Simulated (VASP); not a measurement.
# PbO (P6_3/mmc) in VASP: dielectric tensor with PBE

Aim: the dielectric tensor of PbO with PBE.

Everything below comes from runs of VASP 6.6.1. Logs are shortened: lines on timing, memory, paths and dates and some standing lists are left out, and cuts for length are marked.

### Step 1. The cell of the first run

The structure is hexagonal, space group P6_3/mmc (No. 194). The conventional cell has a = 4.260 Å, b = 4.260 Å, c = 5.277 Å, α = 90.00°, β = 90.00°, γ = 120.00°. Within 3.2 Å of Pb (site symmetry -6m2) lie 5 O at 2.46 to 2.64 Å. Within 3.2 Å of O (site symmetry -6m2) lie 5 Pb at 2.46 to 2.64 Å.

### Step 2. Dielectric tensor, PBE

INCAR

```
SYSTEM = PbO
PREC = Accurate ; ENCUT = 520
EDIFF = 1E-8 ; ISMEAR = 0
SIGMA = 0.01 ; LREAL = .False.
LASPH = .True. ; NELM = 60
ALGO = Normal ; ISIF = 2
LWAVE = .False. ; LCHARG = .False.
GGA = PE ; LEPSILON = .True.
```

KPOINTS

```
regular mesh
0
Gamma
  6 6 4
  0 0 0
```

POSCAR

```
PbO
1.0
    4.2603256528      0.0000000000      0.0000000000
   -2.1301628264      3.6895502438      0.0000000000
    0.0000000000      0.0000000000      5.2767563486
Pb O
2 2
Direct
    0.3333333333      0.6666666667      0.2500000000
    0.6666666667      0.3333333333      0.7500000000
    0.6666666667      0.3333333333      0.2500000000
    0.3333333333      0.6666666667      0.7500000000
```

Potentials or basis: VASP PAW PBE potentials, release 64 (Pb_d, O).

Started as:

```sh
> cat potpaw_PBE.64/Pb_d/POTCAR potpaw_PBE.64/O/POTCAR > POTCAR
> mpirun -np 1 vasp_std > vasp.out
```

OUTCAR:

```text
SYSTEM = PbO
   PREC = Accurate
   ENCUT = 520
   EDIFF = 1E-8
   ISMEAR = 0
   LREAL = .False.
   LASPH = .True.
   NELM = 60
   ISIF = 2
   GGA = PE
   LEPSILON = .True.

 ion  position               nearest neighbor table
   1  0.333  0.667  0.250-   3 2.46   3 2.46   3 2.46   4 2.64   4 2.64   2 3.61   2 3.61   2 3.61
                             2 3.61   2 3.61   2 3.61
   2  0.667  0.333  0.750-   4 2.46   4 2.46   4 2.46   3 2.64   3 2.64   1 3.61   1 3.61   1 3.61
                             1 3.61   1 3.61   1 3.61
   3  0.667  0.333  0.250-   1 2.46   1 2.46   1 2.46   2 2.64   2 2.64
   4  0.333  0.667  0.750-   2 2.46   2 2.46   2 2.46   1 2.64   1 2.64

  LATTYP: Found a hexagonal cell.
 ALAT       =     4.2603256528
 C/A-ratio  =     1.2385805168

  Lattice vectors:

 A1 = (   4.2603256528,   0.0000000000,   0.0000000000)
 A2 = (  -2.1301628264,   3.6895502438,   0.0000000000)
 A3 = (   0.0000000000,   0.0000000000,   5.2767563486)

Analysis of symmetry for initial positions (statically):
=====================================================================
 Subroutine PRICEL returns:
 Original cell was already a primitive cell.

 Routine SETGRP: Setting up the symmetry group for a
 hexagonal supercell.

 Subroutine GETGRP returns: Found 24 space group operations
 (whereof 12 operations were pure point group operations)
 out of a pool of 24 trial point group operations.

The static configuration has the point symmetry D_3d.
 The point group associated with its full space group is D_6h.

Analysis of symmetry for dynamics (positions and initial velocities):
=====================================================================
 Subroutine PRICEL returns:
 Original cell was already a primitive cell.

 Routine SETGRP: Setting up the symmetry group for a
 hexagonal supercell.

 Subroutine GETGRP returns: Found 24 space group operations
 (whereof 12 operations were pure point group operations)
 out of a pool of 24 trial point group operations.

The dynamic configuration has the point symmetry D_3d.
 The point group associated with its full space group is D_6h.

 Subroutine INISYM returns: Found 24 space group operations
 (whereof 12 operations are pure point group operations),
 and found     1 'primitive' translations

----------------------------------------------------------------------------------------

                                     Primitive cell

  volume of cell :      82.9437

  direct lattice vectors                    reciprocal lattice vectors
     4.260325653  0.000000000  0.000000000     0.234723841  0.135517873  0.000000000
    -2.130162826  3.689550244  0.000000000     0.000000000  0.271035745  0.000000000
     0.000000000  0.000000000  5.276756349     0.000000000  0.000000000  0.189510361

  length of vectors
     4.260325653  4.260325653  5.276756349     0.271035745  0.271035745  0.189510361

  position of ions in fractional coordinates (direct lattice)
     0.333333333  0.666666667  0.250000000
     0.666666667  0.333333333  0.750000000
     0.666666667  0.333333333  0.250000000
     0.333333333  0.666666667  0.750000000

  ion indices of the primitive-cell ions
   primitive index   ion index
                 1           1
                 2           2
                 3           3
                 4           4

----------------------------------------------------------------------------------------

 KPOINTS: regular mesh
[... 86 lines left out ...]
  Fermi-wavevector in a.u.,A,eV,Ry     =   1.283809  2.426047 22.424653  1.648165
  Thomas-Fermi vector in A             =   2.416040
   LORBIT       =      0    0 simple, 1 ext, 2 COOP (PROOUT), +10 PAW based schemes
   GGA     = PE    functional components
   LHFCALC =     F    Hartree Fock is set to
   AEXX    =    0.0000 exact exchange contribution
   IVDW    =     0    specifies the selected vdW correction
   LEPSILON=     T    determine dielectric tensor
   LRPA    =     F    only Hartree local field effects (RPA)
 non-spin polarized calculation
 Gauss-broadening in eV      SIGMA  =   0.01
  energy-cutoff  :      520.00
  volume of cell :       82.94
 maximum number of plane-waves:      2250
 NGX is ok and might be reduce to    32

--------------------------------------- Ionic step        1  -------------------------------------------

 number of electron      39.9999999 magnetization

 E-fermi :   5.4222     XC(G=0):  -9.6192

 val. band max:        5.3162144412   @ k =   0.3333   0.3333   0.5000
 cond. band min:       6.5940873562   @ k =   0.3333   0.3333   0.5000
 fundamental gap:      1.2778729151
 Fermi energy:         5.4221659852

 k-point     1 :       0.0000    0.0000    0.0000
  band No.  band energies     occupation
      1     -12.7306      2.00000
      2     -12.5456      2.00000
      3     -11.2390      2.00000
      4     -11.2390      2.00000
      5     -11.1795      2.00000
      6     -11.1795      2.00000
[... 556 lines left out ...]
     23       8.6008      0.00000
     24       8.6008      0.00000

  FORCE on cell =-STRESS in cart. coord.  units (eV):
  Direction    XX          YY          ZZ          XY          YZ          ZX
  --------------------------------------------------------------------------------------
  -------------------------------------------------------------------------------------
  Total        1.2005292      1.2005292      1.2733311      0.0000000     -0.0000000      0.0000000
  in kB       23.1899630     23.1899630     24.5962363      0.0000000     -0.0000000      0.0000000
  external PRESSURE =      23.6587208 kB  Pullay stress =       0.0000000 kB

 VOLUME and BASIS-vectors are now :
 -----------------------------------------------------------------------------
  energy-cutoff  :      520.00
  volume of cell :       82.94
      direct lattice vectors                 reciprocal lattice vectors
     4.260325653  0.000000000  0.000000000     0.234723841  0.135517873  0.000000000
    -2.130162826  3.689550244  0.000000000     0.000000000  0.271035745  0.000000000
     0.000000000  0.000000000  5.276756349     0.000000000  0.000000000  0.189510361

 POSITION                                       TOTAL-FORCE (eV/Angst)
 -----------------------------------------------------------------------------------
     -0.00000      2.45970      1.31919        -0.000000     -0.000000      0.000000
      2.13016      1.22985      3.95757         0.000000      0.000000      0.000000
      2.13016      1.22985      1.31919         0.000000     -0.000000      0.000000
     -0.00000      2.45970      3.95757         0.000000     -0.000000      0.000000
 -----------------------------------------------------------------------------------
    total drift:                               -0.000000      0.000000      0.000000

  FREE ENERGIE OF THE ION-ELECTRON SYSTEM (eV)
  ---------------------------------------------------
  free  energy   TOTEN  =       -20.7635939814 eV

  energy  without entropy=      -20.7635939814  energy(sigma->0) =      -20.76359398

 HEAD OF MICROSCOPIC STATIC DIELECTRIC TENSOR (INDEPENDENT PARTICLE, excluding Hartree and local field effects)
 ------------------------------------------------------
           9.100944     0.000000     0.000000
           0.000000     9.100944    -0.000000
           0.000000    -0.000000    13.234502
 ------------------------------------------------------

 Free energy of the ion-electron system (eV)
  ---------------------------------------------------
  ---------------------------------------------------
  free energy    TOTEN  =        -1.75033731 eV

  energy without entropy =       -1.75033731

------------------------ aborting loop because EDIFF is reached ----------------------------------------

--------------------------------------- Ionic step        2  -------------------------------------------

------------------------ aborting loop because EDIFF is reached ----------------------------------------

--------------------------------------- Ionic step        3  -------------------------------------------

 Free energy of the ion-electron system (eV)
  ---------------------------------------------------
  ---------------------------------------------------
  free energy    TOTEN  =        -2.82900985 eV

  energy without entropy =       -2.82900985

------------------------ aborting loop because EDIFF is reached ----------------------------------------

 PIEZOELECTRIC TENSOR FIELD DIRECTION 3  (e Angst)
 -----------------------------------------------------------------------------
    -0.00434  0.00000 -0.00000           (  0.00002  0.00000  0.00000)
     0.00000 -0.00434  0.00000           (  0.00000  0.00002  0.00000)
     0.00000 -0.00000  0.00644           (  0.00000  0.00000  0.00018)

 PIEZOELECTRIC TENSOR FIELD DIRECTION 3  (C/m^2)
 -----------------------------------------------------------------------------
    -0.00084  0.00000 -0.00000
     0.00000 -0.00084  0.00000
     0.00000 -0.00000  0.00124

 MACROSCOPIC STATIC DIELECTRIC TENSOR (including local field effects in DFT)
 ------------------------------------------------------
           8.141255     0.000000     0.000000
           0.000000     8.141255     0.000000
          -0.000000     0.000000    12.669349
 ------------------------------------------------------

 PIEZOELECTRIC TENSOR (including local field effects)  for field in x, y, z        (e  Angst)
          XX          YY          ZZ          XY          YZ          ZX
  --------------------------------------------------------------------------------
  x     0.00000     0.00000     0.00000     0.00000     0.00000     0.00000
  y     0.00000     0.00000     0.00000     0.00000     0.00000     0.00000
  z     0.00000     0.00000     0.00000     0.00000     0.00000     0.00000

 PIEZOELECTRIC TENSOR (including local field effects)  for field in x, y, z        (C/m^2)
          XX          YY          ZZ          XY          YZ          ZX
  --------------------------------------------------------------------------------
  x     0.00000     0.00000     0.00000     0.00000     0.00000     0.00000
  y     0.00000     0.00000     0.00000     0.00000     0.00000     0.00000
  z     0.00000     0.00000     0.00000     0.00000     0.00000     0.00000

 BORN EFFECTIVE CHARGES (including local field effects) (in |e|, cummulative output)
 ---------------------------------------------------------------------------------
 ion    1
    1     2.39957     0.00000     0.00000
    2     0.00000     2.39957     0.00000
    3     0.00000     0.00000     3.61103
 ion    2
    1     2.39957     0.00000     0.00000
    2     0.00000     2.39957     0.00000
    3     0.00000     0.00000     3.61103
 ion    3
    1    -2.39957     0.00000     0.00000
    2     0.00000    -2.39957     0.00000
    3    -0.00000     0.00000    -3.61103
 ion    4
    1    -2.39957     0.00000     0.00000
    2     0.00000    -2.39957     0.00000
    3    -0.00000     0.00000    -3.61103
```

Run time: 9.6 min. Hardware: 1 thread of Intel Xeon Platinum 8375C at 2.90GHz (Ice Lake), shared host; peak memory 0.36 GiB.

What came out:

* Band gap on the k mesh: 1.28 eV
* Electronic dielectric tensor (diagonal): 8.14, 8.14, 12.67
* Born charges (mean of the diagonal): Pb +2.80; O -2.80 e

Electronic dielectric tensor:
```
 8.14  0.00  0.00
 0.00  8.14  0.00
 0.00  0.00 12.67
```

Born effective charge tensors (e):
atom 1, Pb
```
2.40 0.00 0.00
0.00 2.40 0.00
0.00 0.00 3.61
```
atom 2, Pb
```
2.40 0.00 0.00
0.00 2.40 0.00
0.00 0.00 3.61
```
atom 3, O
```
-2.40  0.00  0.00
 0.00 -2.40  0.00
 0.00  0.00 -3.61
```
atom 4, O
```
-2.40  0.00  0.00
 0.00 -2.40  0.00
 0.00  0.00 -3.61
```

Caveat: spin-orbit coupling is left out, which moves the levels of the heavy elements. A k mesh can miss the band edges.
